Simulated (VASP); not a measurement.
A run of VASP 6.6.1 is set up as follows.

File INCAR:

```
PREC = Accurate
ENCUT = 700
EDIFF = 1E-6
ISMEAR = 0
SIGMA = 0.15
LREAL = F
LASPH = T
NELM = 120
ALGO = Normal
ISIF = 2
LWAVE = F
LCHARG = F
GGA = PS
NBANDS = 16
GGA_COMPAT = F
```

The input KPOINTS:

```
Automatic mesh
0
Gamma
  24 24 24
```

POSCAR

```
TaN
1.0
    0.0000000000      2.1878447036      2.1222093625
    2.1878447036      0.0000000000      2.1222093625
    2.1878447036      2.1878447036      0.0000000000
Ta N
1 1
Direct
    0.5000000000      0.5000000000      0.5000000000
    0.0000000000      0.0000000000      0.0000000000
```

Potentials or basis: VASP PAW PBE potentials, release 64 (Ta_sv_GW, N).

Run with:

```sh
$ cat potpaw_PBE.64/Ta_sv_GW/POTCAR potpaw_PBE.64/N/POTCAR > POTCAR
$ mpirun -np 1 vasp_std > vasp.out
```

Q: What does it give for the pressure?

A: 12.6 GPa.

Q: What does it give for the band gap on the k mesh?

A: Zero (bands 9 and 10 overlap by 4.28 eV).

Stress tensor (GPa, compression positive):
```
 4.69  0.00  0.00
 0.00  4.69  0.00
 0.00  0.00 28.45
```

Caveat: the cell differs from its parent crystal (strain +0.000 along x and y, -0.030 along z); the stress differs along the axes, from 5 to 28 GPa; the PAW data sets were made with another functional, which shifts forces and pressure a little; spin-orbit coupling is left out, which moves the levels of the heavy elements.

Time and hardware: the PBEsol single point behind this (2 atoms in its input) took 11 min (wall time) on one MPI rank of Intel Xeon Platinum 8375C (Ice Lake). The host was shared, so the time is rough.
